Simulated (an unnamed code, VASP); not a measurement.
Two plane-wave programs on Bi4Te

```xyz
5
Lattice="5.8846 0.0000 0.0000 0.0000 5.8846 0.0000 0.0000 0.0000 5.8846" Properties=species:S:1:pos:R:3 pbc="T T T"
Bi    1.8181    1.8181    1.8181
Bi    4.0665    4.0665    1.8181
Bi    1.8181    4.0665    4.0665
Bi    4.0665    1.8181    4.0665
Te    0.0000    0.0000    0.0000
```

Change from the starting cell: species swapped into the SnI4 type (P-43m, No. 215).

Alike in both runs: functional PBE; k mesh 4 × 4 × 4; occupations gaussian, width 0.1 eV; no spin polarisation.

The unnamed code relaxed the structure, and its values are those at the end. VASP's run is a single point on that final structure, the one shown.

|  | VASP | unnamed code |
| --- | --- | --- |
| version | VASP 6.6.1 | unnamed code |
| potentials or method | VASP PAW PBE potentials, release 64 (Bi_d, Te) | scalar-relativistic, plane waves, PAW |
| plane-wave cutoff (eV) | 520 | 420 |
| valence electrons in the cell | 66 | 76 |

VASP gave:

| Item | Value |
| --- | --- |
| gap on the k mesh at the Fermi level (eV) | none |
| pressure (GPa) | -0.2 |
| rms of the force components (eV/Å) | 0.015 |

**Question.** Which values does the unnamed code return?

**Answer.** gap on the k mesh at the Fermi level (eV): none; pressure (GPa): -0.2; rms of the force components (eV/Å): 0.016.

A gap of «none» marks a metal or a gap that the smearing closes. VASP's potentials hold 66 valence electrons a cell and the unnamed code's 76, so a difference there can come from the potentials and not from the codes.

Spin-orbit coupling is off throughout.

Run times:

|  | unnamed code | VASP |
| --- | --- | --- |
| wall time | 66 s | not given |
| run on | 1 thread | 1 core |
| processor | Arm Neoverse V1 | Intel Xeon Platinum 8488C (Sapphire Rapids) |
| launch command | `dft run input.yaml --threads 1 --pin off --max-ram 2560MiB --backend cpu --events-out ev --progress --plain --runs-dir out` | `mpirun -np 1 vasp_std > vasp.out` |

Each run was timed once on a host shared with other jobs, which can slow it. The unnamed code's time covers its whole relaxation, of 8 steps. The unnamed code was a development build.
